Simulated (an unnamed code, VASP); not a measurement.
Si2P3 in VASP and in the unnamed code

```xyz
5
Lattice="4.4914 0.0000 0.0000 0.0000 4.4914 0.0000 0.0000 0.0000 4.4914" Properties=species:S:1:pos:R:3 pbc="T T T"
Si    0.0000    0.0000    0.0000
Si    2.2457    2.2457    2.2457
P     2.2457    0.0000    0.0000
P     0.0000    2.2457    0.0000
P     0.0000    0.0000    2.2457
```

Alike in both runs: functional PBE; k mesh 4 × 4 × 4; occupations gaussian, width 0.1 eV; no spin polarisation.

The unnamed code relaxed the structure, and its values are those at the end. VASP's run is a single point on that final structure, the one shown.

|  | VASP | unnamed code |
| --- | --- | --- |
| version | VASP 6.6.1 | unnamed code |
| potentials or method | VASP PAW PBE potentials, release 64 (Si, P) | scalar-relativistic, plane waves, PAW |
| plane-wave cutoff (eV) | 520 | 420 |
| valence electrons in the cell | 23 | 23 |

```tsv
	VASP	unnamed code	unnamed code less VASP
gap on the k mesh at the Fermi level (eV)	none	none	-
pressure (GPa)	-0.1	0.0	+0.10
```

A gap of «none» marks a metal or a gap that the smearing closes.

How long it took:

|  | VASP | unnamed code |
| --- | --- | --- |
| wall time | not given | 6.3 s |
| run on | 1 core | 1 thread |
| processor | Intel Xeon Platinum 8259CL (Skylake/Cascade Lake) | Arm Neoverse V2 |
| launch command | `mpirun -np 1 vasp_std > vasp.out` | `dft run input.yaml --threads 1 --pin off --max-ram 2560MiB --backend cpu --events-out ev --progress --plain --runs-dir out` |

Each run was timed once on a host shared with other jobs, which can slow it. The unnamed code's time covers its whole relaxation, of 5 steps. The unnamed code was a development build. These times show the scale of the cost.
